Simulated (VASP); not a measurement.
# Pt (Fm-3m) in VASP: single point with r2SCAN

Aim: the single point of Pt with r2SCAN.

Program: VASP 6.6.1. These are calculated values, not measurements. Logs are shortened: lines on timing, memory, paths and dates and some standing lists are left out, and cuts for length are marked.

## 1. The cell of the first run

Symmetry: Fm-3m, No. 225, cubic system. The conventional cell has a = 4.000 Å, b = 4.000 Å, c = 4.000 Å, α = 90.00°, β = 90.00°, γ = 90.00°. Pt (site symmetry m-3m) has 12 Pt at 2.83 Å within 3.7 Å.

## 2. Single point, r2SCAN

POSCAR reads:

```
Pt
1.0
    0.0000000000      1.9997560000      1.9997560000
    1.9997560000      0.0000000000      1.9997560000
    1.9997560000      1.9997560000      0.0000000000
Pt
1
Direct
    0.0000000000      0.0000000000      0.0000000000
```

INCAR.step1 reads:

```
PREC = Accurate
ENCUT = 550
ISMEAR = -1
SIGMA = 0.0119
LREAL = F
LASPH = T
NELM = 120
NBANDS = 11
GGA = PE
ALGO = Normal
EDIFF = 1E-5
LWAVE = T
LCHARG = F
GGA_COMPAT = F
```

INCAR.step2 reads:

```
PREC = Accurate
ENCUT = 550
EDIFF = 1E-6
ISMEAR = -1
SIGMA = 0.0119
LREAL = F
LASPH = T
NELM = 120
ALGO = Normal
ISIF = 2
LWAVE = F
LCHARG = F
METAGGA = R2SCAN
LMIXTAU = T
NBANDS = 11
ISTART = 1
GGA_COMPAT = F
```

KPOINTS reads:

```
regular mesh
0
Gamma
  14 14 14
```

Potentials or basis: VASP PAW PBE potentials, release 64 (Pt).

The run is started by

```console
> cat potpaw_PBE.64/Pt/POTCAR > POTCAR
> cp INCAR.step1 INCAR
> mpirun -np 1 vasp_std > vasp.out
> cp INCAR.step2 INCAR
> mpirun -np 1 vasp_std > vasp.out
```

OUTCAR:

```text
PREC = Accurate
   ENCUT = 550
   EDIFF = 1E-6
   ISMEAR = -1
   LREAL = F
   LASPH = T
   NELM = 120
   ISIF = 2
   METAGGA = R2SCAN
   ISTART = 1

 ion  position               nearest neighbor table
   1  0.000  0.000  0.000-

  LATTYP: Found a face centered cubic cell.
 ALAT       =     3.9995120000

  Lattice vectors:

 A1 = (   0.0000000000,   1.9997560000,   1.9997560000)
 A2 = (   1.9997560000,   0.0000000000,   1.9997560000)
 A3 = (   1.9997560000,   1.9997560000,   0.0000000000)

Analysis of symmetry for initial positions (statically):
=====================================================================
 Subroutine PRICEL returns:
 Original cell was already a primitive cell.

 Routine SETGRP: Setting up the symmetry group for a
 face centered cubic supercell.

 Subroutine GETGRP returns: Found 48 space group operations
 (whereof 48 operations were pure point group operations)
 out of a pool of 48 trial point group operations.

The static configuration has the point symmetry O_h .

Analysis of symmetry for dynamics (positions and initial velocities):
=====================================================================
 Subroutine PRICEL returns:
 Original cell was already a primitive cell.

 Routine SETGRP: Setting up the symmetry group for a
 face centered cubic supercell.

 Subroutine GETGRP returns: Found 48 space group operations
 (whereof 48 operations were pure point group operations)
 out of a pool of 48 trial point group operations.

The dynamic configuration has the point symmetry O_h .

 Subroutine INISYM returns: Found 48 space group operations
 (whereof 48 operations are pure point group operations),
 and found     1 'primitive' translations

----------------------------------------------------------------------------------------

                                     Primitive cell

  volume of cell :      15.9941

  direct lattice vectors                    reciprocal lattice vectors
     0.000000000  1.999756000  1.999756000    -0.250030504  0.250030504  0.250030504
     1.999756000  0.000000000  1.999756000     0.250030504 -0.250030504  0.250030504
     1.999756000  1.999756000  0.000000000     0.250030504  0.250030504 -0.250030504

  length of vectors
     2.828082057  2.828082057  2.828082057     0.433065536  0.433065536  0.433065536

  position of ions in fractional coordinates (direct lattice)
     0.000000000  0.000000000  0.000000000

  ion indices of the primitive-cell ions
   primitive index   ion index
                 1           1

----------------------------------------------------------------------------------------

 KPOINTS: regular mesh

Automatic generation of k-mesh.
 Grid dimensions read from file:
 generate k-points for:   14   14   14

 Generating k-lattice:

  Cartesian coordinates                     Fractional coordinates (reciprocal lattice)
    -0.017859322  0.017859322  0.017859322     0.071428571  0.000000000  0.000000000
     0.017859322 -0.017859322  0.017859322     0.000000000  0.071428571  0.000000000
     0.017859322  0.017859322 -0.017859322     0.000000000  0.000000000  0.071428571

  Length of vectors
     0.030933253  0.030933253  0.030933253

  Shift w.r.t. Gamma in fractional coordinates (k-lattice)
     0.000000000  0.000000000  0.000000000

 Subroutine IBZKPT returns following result:
 ===========================================

 Found    104 irreducible k-points:

 Following reciprocal coordinates:
            Coordinates               Weight
  0.000000  0.000000  0.000000      1.000000
  0.071429  0.000000  0.000000      8.000000
  0.142857  0.000000  0.000000      8.000000
  0.214286  0.000000  0.000000      8.000000
  0.285714  0.000000  0.000000      8.000000
  0.357143  0.000000  0.000000      8.000000
[... 16 lines left out ...]
  0.214286  0.142857  0.000000     24.000000
  0.285714  0.142857  0.000000     24.000000
 [... further k-points ...]
   k-points           NKPTS =    104   k-points in BZ     NKDIM =    104   number of bands    NBANDS=     11
   number of dos      NEDOS =    301   number of ions     NIONS =      1
   total plane-waves  NPLWV =  13824
   dimension x,y,z NGX =    24 NGY =   24 NGZ =   24
   dimension x,y,z NGXF=    48 NGYF=   48 NGZF=   48
   ions per type =               1
   NGX,Y,Z   is equivalent  to a cutoff of  14.11, 14.11, 14.11 a.u.
   NGXF,Y,Z  is equivalent  to a cutoff of  28.22, 28.22, 28.22 a.u.
 SYSTEM =  unknown system
   PREC   = accura    normal or accurate (medium, high low for compatibility)
   ISTART =      1    job   : 0-new  1-cont  2-samecut
   ICHARG =      0    charge: 1-file 2-atom 10-const
   ISPIN  =      1    spin polarized calculation?
   LNONCOLLINEAR =      F non collinear calculations
   LSORBIT =      F    spin-orbit coupling
   LASPH  =      T    aspherical Exc in radial PAW
   ENCUT  =  550.0 eV  40.42 Ry    6.36 a.u.   5.41  5.41  5.41*2*pi/ulx,y,z
   NELM   =    120;   NELMIN=  2; NELMDL=  0     # of ELM steps
   EDIFF  = 0.1E-05   stopping-criterion for ELM
   LREAL  =      F    real-space projection
   EDIFFG = 0.1E-04   stopping-criterion for IOM
   NSW    =      0    number of steps for IOM
   IBRION =     -1    ionic relax: 0-MD 1-quasi-New 2-CG
   NFREE  =      0    steps in history (QN), initial steepest desc. (CG)
   ISIF   =      2    stress and relaxation
   ISYM   =      2    0-nonsym 1-usesym 2-fastsym
   POTIM  = 0.5000    time-step for ionic-motion
   TEBEG  =    0.0;   TEEND  =   0.0 temperature during run
   PSTRESS=    0.0 pullay stress
   NELECT =      10.0000    total number of electrons
   NUPDOWN=      -1.0000    fix difference up-down
   EMIN   =  10.00;   EMAX   =-10.00  energy-range for DOS
   EFERMI =   0.00;   METHOD = LEGACY
   ISMEAR =    -1;   SIGMA  =   0.01  broadening in eV -4-tet -1-fermi 0-gaus
   EFERMI_NEDOS =   21; number of points for ismear=-14 and -15
   IALGO  =     38    algorithm
   IMIX   =      4    mixing-type and parameters
     AMIX     =   0.40;   BMIX     =  1.00
     AMIX_MAG =   1.60;   BMIX_MAG =  1.00
  volume/ion in A,a.u.               =      15.99       107.93
  Fermi-wavevector in a.u.,A,eV,Ry     =   1.399870  2.645371 26.662481  1.959637
  Thomas-Fermi vector in A             =   2.522887
   LORBIT       =      0    0 simple, 1 ext, 2 COOP (PROOUT), +10 PAW based schemes
   METAGGA = R2SCAN    functional components
   LHFCALC =     F    Hartree Fock is set to
   AEXX    =    0.0000 exact exchange contribution
   IVDW    =     0    specifies the selected vdW correction
   LEPSILON=     F    determine dielectric tensor
   LRPA    =     F    only Hartree local field effects (RPA)
 non-spin polarized calculation
  energy-cutoff  :      550.00
  volume of cell :       15.99
 maximum number of plane-waves:       489
 NGX is ok and might be reduce to    24

 number of electron      10.0000000 magnetization

 Free energy of the ion-electron system (eV)
  ---------------------------------------------------
  ext. energy  EPLUGINS =         0.00000000
  ---------------------------------------------------
  free energy    TOTEN  =       -51.48526976 eV

  energy without entropy =      -51.48419138  energy(sigma->0) =      -51.48473057

 E-fermi :   9.8869     XC(G=0): -14.2213

 val. band max:        9.8859354004   @ k =   0.5000   0.3571   0.0714
 cond. band min:       9.8940742278   @ k =  -0.3571   0.3571   0.1429
 fundamental gap:      0.0081388273
 Fermi energy:         9.8868947086

 k-point     1 :       0.0000    0.0000    0.0000
  band No.  band energies     occupation
      1       0.0949      2.00000
      2       6.3592      2.00000
      3       6.3592      2.00000
      4       6.3592      2.00000
      5       8.3159      2.00000
      6       8.3159      2.00000
      7      25.5489      0.00000
      8      30.3742      0.00000
      9      30.3742      0.00000
     10      30.3742      0.00000
     11      36.0284      0.00000

 k-point     2 :       0.0714    0.0000    0.0000
  band No.  band energies     occupation
      1       0.2965      2.00000
      2       6.2759      2.00000
      3       6.4363      2.00000
      4       6.4363      2.00000
      5       8.2765      2.00000
      6       8.2765      2.00000
      7      25.8404      0.00000
      8      29.3410      0.00000
      9      30.6642      0.00000
     10      30.6642      0.00000
     11      37.0267      0.00000

 k-point     3 :       0.1429    0.0000    0.0000
  band No.  band energies     occupation
      1       0.8704      2.00000
      2       6.0873      2.00000
      3       6.6135      2.00000
      4       6.6135      2.00000
      5       8.2231      2.00000
      6       8.2231      2.00000
      7      26.5185      0.00000
      8      27.3544      0.00000
      9      31.4797      0.00000
     10      31.4797      0.00000
     11      36.0646      0.00000

 k-point     4 :       0.2143    0.0000    0.0000
  band No.  band energies     occupation
      1       1.6949      2.00000
      2       5.9811      2.00000
      3       6.7205      2.00000
      4       6.7205      2.00000
      5       8.3439      2.00000
      6       8.3439      2.00000
      7      24.9033      0.00000
      8      27.1736      0.00000
      9      32.5837      0.00000
     10      32.5837      0.00000
     11      34.3042      0.00000
[... 239 lines left out ...]
 k-point    22 :       0.1429    0.1429    0.0000
  band No.  band energies     occupation
      1       1.1377      2.00000
      2       5.7478      2.00000
      3       6.8938      2.00000
      4       6.8938      2.00000
      5       7.6664      2.00000
      6       8.5790      2.00000
      7      27.0477      0.00000
      8      28.7659      0.00000
      9      29.9577      0.00000
     10      29.9577      0.00000
     11      37.3684      0.00000

 k-point    23 :       0.2143    0.1429    0.0000
  band No.  band energies     occupation
      1       1.7811      2.00000
      2       5.4899      2.00000
      3       6.9927      2.00000
      4       7.1397      2.00000
      5       7.6455      2.00000
      6       8.7373      2.00000
      7      27.0478      0.00000
      8      27.8541      0.00000
      9      29.5672      0.00000
     10      30.4672      0.00000
     11      34.8650      0.00000

 k-point    24 :       0.2857    0.1429    0.0000
  band No.  band energies     occupation
      1       2.6022      2.00000
      2       5.3623      2.00000
      3       6.6696      2.00000
      4       7.2274      2.00000
      5       8.2942      2.00000
      6       9.0602      2.00000
      7      24.5094      0.00000
      8      27.9785      0.00000
      9      29.1071      0.00000
     10      30.7806      0.00000
     11      34.4170      0.00000

 [... further k-points ...]

------------------------ aborting loop because EDIFF is reached ----------------------------------------

  FORCE on cell =-STRESS in cart. coord.  units (eV):
  Direction    XX          YY          ZZ          XY          YZ          ZX
  --------------------------------------------------------------------------------------
  -------------------------------------------------------------------------------------
  Total       -1.0494917     -1.0494917     -1.0494917      0.0000000     -0.0000000      0.0000000
  in kB     -105.1304565   -105.1304565   -105.1304565      0.0000000     -0.0000000      0.0000000
  external PRESSURE =    -105.1304565 kB  Pullay stress =       0.0000000 kB

 VOLUME and BASIS-vectors are now :
 -----------------------------------------------------------------------------
  energy-cutoff  :      550.00
  volume of cell :       15.99
      direct lattice vectors                 reciprocal lattice vectors
     0.000000000  1.999756000  1.999756000    -0.250030504  0.250030504  0.250030504
     1.999756000  0.000000000  1.999756000     0.250030504 -0.250030504  0.250030504
     1.999756000  1.999756000  0.000000000     0.250030504  0.250030504 -0.250030504

 POSITION                                       TOTAL-FORCE (eV/Angst)
 -----------------------------------------------------------------------------------
      0.00000      0.00000      0.00000        -0.000000     -0.000000     -0.000000
 -----------------------------------------------------------------------------------
    total drift:                               -0.000000      0.000000      0.000000

  FREE ENERGIE OF THE ION-ELECTRON SYSTEM (eV)
  ---------------------------------------------------
  free  energy   TOTEN  =       -51.4852697641 eV

  energy  without entropy=      -51.4841913753  energy(sigma->0) =      -51.48473057
```

Run time: 96 s. Hardware: 1 thread of Intel Xeon 8259CL, shared host; peak memory 0.16 GiB.

What came out:

| Item | Value |
| --- | --- |
| Free energy | -51.4853 eV |
| Pressure | -10.5 GPa |
| Band gap on the k mesh | zero (bands 5 and 6 overlap by 2.16 eV) |

Caveat: the cell stands under tension; the PAW data sets were made with another functional, which shifts forces and pressure a little; spin-orbit coupling is left out, which moves the levels of the heavy elements.
